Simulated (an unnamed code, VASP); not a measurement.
## Two plane-wave programs on AlNi

```
Al Ni
1.0
     2.86182    0.00000    0.00000
     0.00000    2.86182    0.00000
     0.00000    0.00000    2.86182
Al Ni
1 1
Direct
  0.97344 0.97344 0.00000
  0.51221 0.51221 0.50000
```

Change from the starting cell: mode 4 frozen in at -0.076 Å and mode 5 at -0.076 Å (largest displacements).

Alike in both runs: task single point; functional PBEsol; k mesh 16 × 16 × 16; occupations gaussian, width 0.15 eV; no spin polarisation.

```csv
,VASP,unnamed code
version,VASP 6.6.1,unnamed code
potentials or method,"VASP PAW PBE potentials, release 64 (Al, Ni)","scalar-relativistic, plane waves, PAW"
plane-wave cutoff (eV),520,520
valence electrons in the cell,13,21
```

|  | VASP | unnamed code | unnamed code less VASP |
| --- | --- | --- | --- |
| gap on the k mesh at the Fermi level (eV) | none | none | - |
| pressure (GPa) | 1.9 | 1.7 | -0.19 |
| traceless stress, the component that is largest in VASP (GPa) | 1.88 | 1.86 | -0.019 |
| rms of the force components (eV/Å) | 0.590 | 0.586 | -0.0047 |

VASP's potentials were made for PBE, not for PBEsol, and the unnamed code warns of the same on its side. Atom by atom the forces differ by 0.005 eV/Å (rms over components). A gap of «none» marks a metal or a gap that the smearing closes. With one functional, cell and mesh, what is left measures potentials, basis and numerics. VASP's potentials hold 13 valence electrons a cell and the unnamed code's 21, so a difference there can come from the potentials and not from the codes.

Run times:

|  | VASP | unnamed code |
| --- | --- | --- |
| wall time | not given | 27 s |
| run on | 1 core | 2 threads |
| processor | Intel Xeon 6975P-C (Granite Rapids) | Arm Neoverse N1 |
| launch command | `mpirun -np 1 vasp_std > vasp.out` | `dft run input.yaml --threads 2 --pin off --max-ram 4096MiB --backend cpu --events-out ev --progress --plain --runs-dir out` |

Each run was timed once on a shared host, so it is rough. A run may also have computed things that aren't shown. The unnamed code was a development build. These times show the scale of the cost.
